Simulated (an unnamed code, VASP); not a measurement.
**Two plane-wave programs on Sb**

```
Sb
1.0
     2.18006    1.25866    3.64348
    -2.18006    1.25866    3.64348
     0.00000   -2.51732    3.64348
Sb
2
Direct
  0.23364 0.23364 0.23364
  0.76636 0.76636 0.76636
```

Alike in both runs: task single point; functional PBEsol; k mesh 18 × 18 × 18; occupations gaussian, width 0.15 eV; no spin polarisation.

|  | VASP | unnamed code |
| --- | --- | --- |
| version | VASP 6.6.1 | unnamed code |
| potentials or method | VASP PAW PBE potentials, release 64 (Sb) | scalar-relativistic, plane waves, PAW |
| plane-wave cutoff (eV) | 520 | 420 |
| valence electrons in the cell | 10 | 30 |

The unnamed code gave:

```
gap on the k mesh at the Fermi level (eV)                     : none
pressure (GPa)                                                : 0.1
traceless stress, the component that is largest in VASP (GPa) : 0.78
rms of the force components (eV/Å)                            : 0.130
```

Problem. Estimate VASP's values.

Solution. gap on the k mesh at the Fermi level (eV): none; pressure (GPa): 0.2; traceless stress, the component that is largest in VASP (GPa): 0.71; rms of the force components (eV/Å): 0.160.

VASP's potentials were made for PBE, not for PBEsol. Atom by atom the forces differ by 0.030 eV/Å (rms over components). A gap of «none» marks a metal or a gap that the smearing closes. VASP's potentials hold 10 valence electrons a cell and the unnamed code's 30, so a difference there can come from the potentials and not from the codes.

Spin-orbit coupling is off throughout.

Time and hardware:

- unnamed code: 31 s of wall time on 1 thread of an Arm Neoverse V1, started by `dft run input.yaml --threads 1 --pin off --max-ram 2560MiB --backend cpu --events-out ev --progress --plain --runs-dir out`.

Each run was timed once on a host shared with other jobs, which can slow it. A run may also have computed things that aren't shown. The unnamed code was a development build.
